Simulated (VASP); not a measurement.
# Na3MoN3O3 (R3) in VASP: single point with r2SCAN

Aim: the single point of Na3MoN3O3 with r2SCAN.

Everything below comes from runs of VASP 6.6.1. Logs are shortened: lines on timing, memory, paths and dates and some standing lists are left out, and cuts for length are marked.

**1. The cell of the first run**

Symmetry: R3, No. 146, trigonal system. The conventional cell has a = 5.552 Å, b = 5.552 Å, c = 14.343 Å, α = 90.00°, β = 90.00°, γ = 120.00°. Na (site symmetry 3) has 3 N at 2.31 Å and 3 O at 2.34 Å within 3.1 Å. Na (site symmetry 3) has 3 N at 2.24 Å and 3 O at 2.51 Å within 3.0 Å. Within 2.9 Å of Na (site symmetry 3) lie 3 N at 2.23 Å and 3 O at 2.38 Å. Within 2.8 Å of N (site symmetry 1) lie 1 Mo at 2.09 Å and 3 Na at 2.23 to 2.31 Å and 2 N at 2.55 Å and 2 O at 2.65 to 2.73 Å. O (site symmetry 1) has 1 Mo at 1.74 Å and 2 Na at 2.34 to 2.38 Å within 2.4 Å. Within 2.3 Å of Mo (site symmetry 3) lie 3 O at 1.74 Å and 3 N at 2.09 Å.

**2. Single point, r2SCAN**

POSCAR reads:

```
Na3MoN3O3
1.0
    0.0000000000     -3.1689590000      4.5589500000
    2.6776520000     -1.6948410000     -4.5589500000
    5.7562230000      0.0000000000      0.0000000000
Na N O Mo
3 3 3 1
Direct
    0.2275000000      0.4550000000      0.3175000000
    0.7349000000      0.4698000000      0.7953000000
    0.5100000000      0.0200000000      0.4700000000
    0.8246000000      0.9566000000      0.6908000000
    0.3526000000      0.1772000000      0.6908000000
    0.1320000000      0.4846000000      0.6908000000
    0.2542000000      0.1548000000      0.1533000000
    0.6919000000      0.9461000000      0.1533000000
    0.9006000000      0.5925000000      0.1533000000
    0.0000000000      0.0000000000      0.0000000000
```

INCAR.step1 reads:

```
PREC = Accurate
ENCUT = 520
ISMEAR = -1
SIGMA = 0.0664
LREAL = F
LASPH = T
NELM = 60
NBANDS = 45
GGA = PE
ALGO = Normal
EDIFF = 1E-4
LWAVE = T
LCHARG = F
```

INCAR.step2 reads:

```
PREC = Accurate
ENCUT = 520
EDIFF = 1E-6
ISMEAR = -1
SIGMA = 0.0664
LREAL = F
LASPH = T
NELM = 60
ALGO = Normal
ISIF = 2
LWAVE = F
LCHARG = T
METAGGA = R2SCAN
LMIXTAU = T
LELF = T
LVHAR = T
NBANDS = 45
ISTART = 1
```

KPOINTS reads:

```
Automatic mesh
0
Gamma
  6 6 6
```

Potentials or basis: VASP PAW PBE potentials, release 64 (Na_pv, N, O, Mo_sv).

The run is started by

```bash
cat potpaw_PBE.64/Na_pv/POTCAR potpaw_PBE.64/N/POTCAR potpaw_PBE.64/O/POTCAR potpaw_PBE.64/Mo_sv/POTCAR > POTCAR
cp INCAR.step1 INCAR
mpirun -np 1 vasp_std > vasp.out
cp INCAR.step2 INCAR
mpirun -np 1 vasp_std > vasp.out
```

OUTCAR:

```text
PREC = Accurate
   ENCUT = 520
   EDIFF = 1E-6
   ISMEAR = -1
   LREAL = F
   LASPH = T
   NELM = 60
   ISIF = 2
   METAGGA = R2SCAN
   ISTART = 1

 ion  position               nearest neighbor table
   1  0.227  0.455  0.318-   9 2.34   7 2.34   8 2.34
   2  0.735  0.470  0.795-   6 2.24   4 2.24   5 2.24
   3  0.510  0.020  0.470-   5 2.23   4 2.23   6 2.23   7 2.38   8 2.38   9 2.38
   4  0.825  0.957  0.691-  10 2.09   3 2.23   2 2.24
   5  0.353  0.177  0.691-  10 2.09   3 2.23   2 2.24
   6  0.132  0.485  0.691-  10 2.09   3 2.23   2 2.24
   7  0.254  0.155  0.153-  10 1.74   1 2.34   3 2.38
   8  0.692  0.946  0.153-  10 1.74   1 2.34   3 2.38
   9  0.901  0.593  0.153-  10 1.74   1 2.34   3 2.38
  10  0.000  0.000  0.000-   8 1.74   7 1.74   9 1.74   4 2.09   5 2.09   6 2.09

  LATTYP: Found a trigonal (rhomboedric) cell.
 ALAT       =     5.7562230000
 COS(alpha) =     0.5348244560

  Lattice vectors:

 A1 = (   5.7562230000,   0.0000000000,   0.0000000000)
 A2 = (   3.0785710000,   4.8638000000,   0.0000000000)
 A3 = (   3.0785710000,   1.6948410000,   4.5589500000)

Analysis of symmetry for initial positions (statically):
=====================================================================
 Subroutine PRICEL returns:
 Original cell was already a primitive cell.

 Routine SETGRP: Setting up the symmetry group for a
 trigonal (rhombohedral) supercell.

 Subroutine GETGRP returns: Found  3 space group operations
 (whereof  3 operations were pure point group operations)
 out of a pool of 12 trial point group operations.

The static configuration has the point symmetry C_3 .

Analysis of symmetry for dynamics (positions and initial velocities):
=====================================================================
 Subroutine PRICEL returns:
 Original cell was already a primitive cell.

 Routine SETGRP: Setting up the symmetry group for a
 trigonal (rhombohedral) supercell.

 Subroutine GETGRP returns: Found  3 space group operations
 (whereof  3 operations were pure point group operations)
 out of a pool of 12 trial point group operations.

The dynamic configuration has the point symmetry C_3 .

 Subroutine INISYM returns: Found  3 space group operations
 (whereof  3 operations are pure point group operations),
 and found     1 'primitive' translations

----------------------------------------------------------------------------------------

                                     Primitive cell

  volume of cell :     127.6375

  direct lattice vectors                    reciprocal lattice vectors
     0.000000000 -3.168959000  4.558950000     0.000000000 -0.205600559  0.076434323
     2.677652000 -1.694841000 -4.558950000     0.000000000 -0.205600559 -0.142914430
     5.756223000  0.000000000  0.000000000     0.173725028  0.095640275  0.066480244

  length of vectors
     5.552146094  5.552146553  5.756223000     0.219348571  0.250391942  0.209158003

  position of ions in fractional coordinates (direct lattice)
     0.227500000  0.455000000  0.317500000
     0.734900000  0.469800000  0.795300000
     0.510000000  0.020000000  0.470000000
     0.824600000  0.956600000  0.690800000
     0.352600000  0.177200000  0.690800000
     0.132000000  0.484600000  0.690800000
     0.254200000  0.154800000  0.153300000
     0.691900000  0.946100000  0.153300000
     0.900600000  0.592500000  0.153300000
     0.000000000  0.000000000  0.000000000

  ion indices of the primitive-cell ions
   primitive index   ion index
                 1           1
                 2           2
                 3           3
                 4           4
                 5           5
                 6           6
                 7           7
                 8           8
                 9           9
                10          10

----------------------------------------------------------------------------------------

 KPOINTS: Automatic mesh

Automatic generation of k-mesh.
 Grid dimensions read from file:
 generate k-points for:    6    6    6

 Generating k-lattice:

  Cartesian coordinates                     Fractional coordinates (reciprocal lattice)
     0.000000000 -0.034266760  0.012739054     0.166666667 -0.000000000  0.000000000
     0.000000000 -0.034266760 -0.023819072     0.000000000  0.166666667  0.000000000
     0.028954171  0.015940046  0.011080041     0.000000000  0.000000000  0.166666667

  Length of vectors
     0.036558095  0.041731990  0.034859667

  Shift w.r.t. Gamma in fractional coordinates (k-lattice)
     0.000000000  0.000000000  0.000000000

 Subroutine IBZKPT returns following result:
 ===========================================

 Found     40 irreducible k-points:

 Following reciprocal coordinates:
            Coordinates               Weight
  0.000000  0.000000  0.000000      1.000000
  0.166667  0.000000  0.000000      6.000000
  0.333333  0.000000  0.000000      6.000000
  0.500000  0.000000  0.000000      3.000000
  0.000000  0.166667  0.000000      6.000000
  0.166667  0.166667  0.000000      6.000000
[... 16 lines left out ...]
  0.166667  0.333333  0.166667      6.000000
  0.166667  0.500000 -0.166667      6.000000
 [... further k-points ...]
   k-points           NKPTS =     40   k-points in BZ     NKDIM =     40   number of bands    NBANDS=     45
   number of dos      NEDOS =    301   number of ions     NIONS =     10
   total plane-waves  NPLWV =  84672
   dimension x,y,z NGX =    42 NGY =   42 NGZ =   48
   dimension x,y,z NGXF=    84 NGYF=   84 NGZF=   96
   ions per type =               3   3   3   1
   NGX,Y,Z   is equivalent  to a cutoff of  12.58, 12.58, 13.86 a.u.
   NGXF,Y,Z  is equivalent  to a cutoff of  25.15, 25.15, 27.73 a.u.
 SYSTEM =  unknown system
   PREC   = accura    normal or accurate (medium, high low for compatibility)
   ISTART =      1    job   : 0-new  1-cont  2-samecut
   ICHARG =      0    charge: 1-file 2-atom 10-const
   ISPIN  =      1    spin polarized calculation?
   LNONCOLLINEAR =      F non collinear calculations
   LSORBIT =      F    spin-orbit coupling
   LASPH  =      T    aspherical Exc in radial PAW
   ENCUT  =  520.0 eV  38.22 Ry    6.18 a.u.  10.32 10.32 10.70*2*pi/ulx,y,z
   NELM   =     60;   NELMIN=  2; NELMDL=  0     # of ELM steps
   EDIFF  = 0.1E-05   stopping-criterion for ELM
   LREAL  =      F    real-space projection
   EDIFFG = 0.1E-04   stopping-criterion for IOM
   NSW    =      0    number of steps for IOM
   IBRION =     -1    ionic relax: 0-MD 1-quasi-New 2-CG
   NFREE  =      0    steps in history (QN), initial steepest desc. (CG)
   ISIF   =      2    stress and relaxation
   ISYM   =      2    0-nonsym 1-usesym 2-fastsym
   POTIM  = 0.5000    time-step for ionic-motion
   TEBEG  =    0.0;   TEEND  =   0.0 temperature during run
   PSTRESS=    0.0 pullay stress
   NELECT =      68.0000    total number of electrons
   NUPDOWN=      -1.0000    fix difference up-down
   EMIN   =  10.00;   EMAX   =-10.00  energy-range for DOS
   EFERMI =   0.00;   METHOD = LEGACY
   ISMEAR =    -1;   SIGMA  =   0.07  broadening in eV -4-tet -1-fermi 0-gaus
   EFERMI_NEDOS =   21; number of points for ismear=-14 and -15
   IALGO  =     38    algorithm
   IMIX   =      4    mixing-type and parameters
     AMIX     =   0.40;   BMIX     =  1.00
     AMIX_MAG =   1.60;   BMIX_MAG =  1.00
  volume/ion in A,a.u.               =      12.76        86.13
  Fermi-wavevector in a.u.,A,eV,Ry     =   1.327145  2.507941 23.964135  1.761314
  Thomas-Fermi vector in A             =   2.456479
   LORBIT       =      0    0 simple, 1 ext, 2 COOP (PROOUT), +10 PAW based schemes
   METAGGA = R2SCAN    functional components
   LHFCALC =     F    Hartree Fock is set to
   AEXX    =    0.0000 exact exchange contribution
   IVDW    =     0    specifies the selected vdW correction
   LEPSILON=     F    determine dielectric tensor
   LRPA    =     F    only Hartree local field effects (RPA)
 non-spin polarized calculation
  energy-cutoff  :      520.00
  volume of cell :      127.64
 maximum number of plane-waves:      3455
 NGX is ok and might be reduce to    42

 number of electron      67.9999999 magnetization

 Free energy of the ion-electron system (eV)
  ---------------------------------------------------
  ext. energy  EPLUGINS =         0.00000000
  ---------------------------------------------------
  free energy    TOTEN  =       -83.04079518 eV

  energy without entropy =      -83.02161371  energy(sigma->0) =      -83.03120445

 E-fermi :   1.2150     XC(G=0): -10.4227

 val. band max:        0.9527538636   @ k =   0.3333   0.0000   0.0000
 cond. band min:       1.4002458815   @ k =   0.0000   0.0000   0.0000
 fundamental gap:      0.4474920179
 Fermi energy:         1.2149566136

 k-point     1 :       0.0000    0.0000    0.0000
  band No.  band energies     occupation
      1     -61.5865      2.00000
      2     -35.2940      2.00000
      3     -35.2940      2.00000
      4     -35.0504      2.00000
      5     -21.2324      2.00000
      6     -21.2319      2.00000
[... 37 lines left out ...]
     44      11.3242      0.00000
     45      12.8625      0.00000

 k-point     2 :       0.1667    0.0000    0.0000
  band No.  band energies     occupation
      1     -61.5865      2.00000
      2     -35.2942      2.00000
      3     -35.2941      2.00000
      4     -35.0504      2.00000
      5     -21.2332      2.00000
      6     -21.2320      2.00000
[... 37 lines left out ...]
     44      11.3930      0.00000
     45      12.8834      0.00000

 k-point     3 :       0.3333    0.0000    0.0000
  band No.  band energies     occupation
      1     -61.5865      2.00000
      2     -35.2944      2.00000
      3     -35.2941      2.00000
      4     -35.0504      2.00000
      5     -21.2352      2.00000
      6     -21.2320      2.00000
[... 997 lines left out ...]
     44      11.3009      0.00000
     45      12.3652      0.00000

 k-point    24 :       0.1667    0.5000   -0.1667
  band No.  band energies     occupation
      1     -61.5865      2.00000
      2     -35.2945      2.00000
      3     -35.2943      2.00000
      4     -35.0504      2.00000
      5     -21.2358      2.00000
      6     -21.2327      2.00000
[... 37 lines left out ...]
     44      11.3376      0.00000
     45      12.3766      0.00000

 [... further k-points ...]

------------------------ aborting loop because EDIFF is reached ----------------------------------------

  FORCE on cell =-STRESS in cart. coord.  units (eV):
  Direction    XX          YY          ZZ          XY          YZ          ZX
  --------------------------------------------------------------------------------------
  -------------------------------------------------------------------------------------
  Total       10.2515829      6.2488984      5.3492360      3.1619092      1.2099850      2.1978613
  in kB      128.6836481     78.4396959     67.1466261     39.6900669     15.1884143     27.5887938
  external PRESSURE =      91.4233233 kB  Pullay stress =       0.0000000 kB

 VOLUME and BASIS-vectors are now :
 -----------------------------------------------------------------------------
  energy-cutoff  :      520.00
  volume of cell :      127.64
      direct lattice vectors                 reciprocal lattice vectors
     0.000000000 -3.168959000  4.558950000     0.000000000 -0.205600559  0.076434323
     2.677652000 -1.694841000 -4.558950000     0.000000000 -0.205600559 -0.142914430
     5.756223000  0.000000000  0.000000000     0.173725028  0.095640275  0.066480244

 POSITION                                       TOTAL-FORCE (eV/Angst)
 -----------------------------------------------------------------------------------
      3.04593     -1.49209     -1.03716        -1.275184     -0.702024     -0.487981
      5.83589     -3.12510      1.20858         0.521347      0.287016      0.199507
      2.75898     -1.65007      2.23389        -1.138042     -0.626524     -0.435501
      6.53784     -4.23441     -0.60178         1.384514     -2.904832     -0.105379
      4.45088     -1.41770      0.79964        -0.198273      1.764049     -2.686045
      5.27399     -1.23962     -1.60749        -1.714001      0.850237      2.589463
      1.29693     -1.06791      0.45316         1.742053     -1.916722      0.502636
      3.41576     -3.79609     -1.15889         0.765432      1.577207     -1.971735
      2.46894     -3.85816      1.40461        -0.687864      1.341267      2.165423
      0.00000      0.00000      0.00000         0.600018      0.330327      0.229612
 -----------------------------------------------------------------------------------
    total drift:                                0.029686      0.014867      0.009893

  FREE ENERGIE OF THE ION-ELECTRON SYSTEM (eV)
  ---------------------------------------------------
  free  energy   TOTEN  =       -83.0407951847 eV

  energy  without entropy=      -83.0216137068  energy(sigma->0) =      -83.03120445
```

It took 14 min on 1 thread of Intel Xeon Platinum 8488C (Sapphire Rapids), shared host; peak memory 0.42 GiB.

What came out:

| Item | Value |
| --- | --- |
| Free energy | -83.0408 eV |
| Pressure | 9.1 GPa |
| Largest force | 3.220 eV/Å |
| Band gap on the k mesh | 0.45 eV (least direct gap 0.51 eV) |

Forces in eV/Å, atoms in the order of the input:
```
Na  -1.275 -0.702 -0.488
Na   0.521  0.287  0.200
Na  -1.138 -0.627 -0.436
N    1.385 -2.905 -0.105
N   -0.198  1.764 -2.686
N   -1.714  0.850  2.589
O    1.742 -1.917  0.503
O    0.765  1.577 -1.972
O   -0.688  1.341  2.165
Mo   0.600  0.330  0.230
```

Caveat: the stress differs along the axes, from 7 to 13 GPa; the PAW data sets were made with another functional, which shifts forces and pressure a little.
